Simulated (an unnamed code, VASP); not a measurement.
GaSb3 in VASP and in the unnamed code

```xyz
4
Lattice="0.0000 3.5381 3.5858 3.5381 0.0000 3.5858 3.5381 3.5381 0.0000" Properties=species:S:1:pos:R:3 pbc="T T T"
Ga    0.0000    0.0000    0.0000
Sb    1.6477    1.7690    1.7929
Sb    5.4285    5.3071    5.3787
Sb    3.5381    3.5381    3.5858
```

Change from the starting cell: mode 4 frozen in at -0.123 Å, equal normal strain along x and y -0.0133.

Alike in both runs: task single point; functional PBEsol; dispersion D3(BJ); k mesh 10 × 10 × 10; occupations gaussian, width 0.15 eV; no spin polarisation.

```csv
,VASP,unnamed code
version,VASP 6.6.1,unnamed code
potentials or method,"VASP PAW PBE potentials, release 64 (Ga_d, Sb)","scalar-relativistic, plane waves, PAW"
plane-wave cutoff (eV),520,420
valence electrons in the cell,28,58
```

The unnamed code gave:

```
gap on the k mesh at the Fermi level (eV)                     : none
pressure (GPa)                                                : 2.8
traceless stress, the component that is largest in VASP (GPa) : -1.14
rms of the force components (eV/Å)                            : 0.257
```

Question: What did VASP give for the same quantities?

Answer: gap on the k mesh at the Fermi level (eV): none; pressure (GPa): 2.9; traceless stress, the component that is largest in VASP (GPa): -1.18; rms of the force components (eV/Å): 0.263.

VASP's potentials were made for PBE, not for PBEsol, and the unnamed code warns of the same on its side. Atom by atom the forces differ by 0.005 eV/Å (rms over components). A gap of «none» marks a metal or a gap that the smearing closes. VASP's potentials hold 28 valence electrons a cell and the unnamed code's 58, so a difference there can come from the potentials and not from the codes.

Neither program's run includes spin-orbit coupling.

Run times:

|  | VASP | unnamed code |
| --- | --- | --- |
| wall time | not given | 49 s |
| run on | 1 core | 2 threads |
| processor | Intel Xeon 6975P-C (Granite Rapids) | Arm Neoverse N1 |
| launch command | `mpirun -np 1 vasp_std > vasp.out` | `dft run input.yaml --threads 2 --pin off --max-ram 4096MiB --backend cpu --events-out ev --progress --plain --runs-dir out` |

Each time is that of a single run on a shared host, so it is rough. A time includes anything else that the run computed. The unnamed code was a development build.
